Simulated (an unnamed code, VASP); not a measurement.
InSe in VASP and in the unnamed code

The input INCAR:

```
SYSTEM = InSe
ALGO     = Normal         ! electronic algorithm
EDIFF    = 1E-7           ! SCF threshold, eV
ENCUT    = 520            ! plane-wave cutoff, eV
GGA      = PE             ! functional
ISIF     = 2              ! what is computed and relaxed
ISMEAR   = 0              ! smearing method
LASPH    = .True.         ! aspherical terms in the spheres
LCHARG   = .True.         ! write CHGCAR
LELF     = .True.         ! ELF
LREAL    = .False.        ! projectors in reciprocal space
LVHAR    = .True.       
LWAVE    = .False.        ! write WAVECAR
NBANDS   = 27             ! bands
NELM     = 100            ! most SCF steps
PREC     = Accurate       ! precision mode
SIGMA    = 0.022          ! smearing width, eV
```

KPOINTS

```
k-points
0
Gamma
  8 8 8
  0 0 0
```

POSCAR

```
InSe
1.0
    2.0000000000      1.1547005384      8.4400000000
   -2.0000000000      1.1547005384      8.4400000000
    0.0000000000     -2.3094010768      8.4400000000
In Se
2 2
Direct
    0.8886000000      0.8886000000      0.8886000000
    0.0000000000      0.0000000000      0.0000000000
    0.1719000000      0.1719000000      0.1719000000
    0.3835000000      0.3835000000      0.3835000000
```

The input input.yaml:

```yaml
crystal:
  lattice:
    - [2.0, 1.1547005384, 8.44]
    - [-2.0, 1.1547005384, 8.44]
    - [0.0, -2.3094010768, 8.44]
  atoms:
    - { symbol: In, position: [0.8886, 0.8886, 0.8886] }
    - { symbol: In, position: [0.0, 0.0, 0.0] }
    - { symbol: Se, position: [0.1719, 0.1719, 0.1719] }
    - { symbol: Se, position: [0.3835, 0.3835, 0.3835] }
hamiltonian:
  xc: pbe
  pseudopotentials: { kind: paw }
kpoints:
  mp_grid: { grid: [8, 8, 8] }
scf:
  occupations: { method: gaussian, width: 0.022 }
output:
  forces: true
  stress: true
  eigenvalues: true
  write_density: true
  write_potential: true
  elf: true
  volumetric_format: npy
```

Alike in both runs: task single point; functional PBE; k mesh 8 × 8 × 8; occupations gaussian, width 0.022 eV; no spin polarisation.

```csv
,VASP,unnamed code
version,VASP 6.6.1,unnamed code
potentials or method,"VASP PAW PBE potentials, release 64 (In_d, Se)",unnamed-code PAW
plane-wave cutoff (eV),520,420
valence electrons in the cell,38,58
```

```tsv
	VASP	unnamed code	unnamed code less VASP
gap on the k mesh at the Fermi level (eV)	0.43	0.44	+0.013
least direct gap on the mesh (eV)	0.43	0.44	+0.013
pressure (GPa)	2.8	2.7	-0.04
traceless stress, the component that is largest in VASP (GPa)	-0.80	-0.80	+0.004
rms of the force components (eV/Å)	0.187	0.178	-0.0089
```

Atom by atom the forces differ by 0.009 eV/Å (rms over components). VASP's potentials hold 38 valence electrons a cell and the unnamed code's 58, so a difference there can come from the potentials and not from the codes.

Time and hardware:

|  | VASP | unnamed code |
| --- | --- | --- |
| wall time | not given | 27 s |
| run on | 1 core | 2 threads |
| processor | Intel Xeon 6975P-C (Granite Rapids) | Intel Xeon at 2.5 GHz (Skylake/Cascade Lake) |
| launch command | `mpirun -np 1 vasp_std > vasp.out` | `dft run input.yaml --threads 2 --pin off --max-ram 5632MiB --backend cpu --events-out ev --progress --plain --runs-dir out` |

Each run was timed once on a shared host, so it is rough. A run may also have computed things that aren't shown. The unnamed code was a development build.
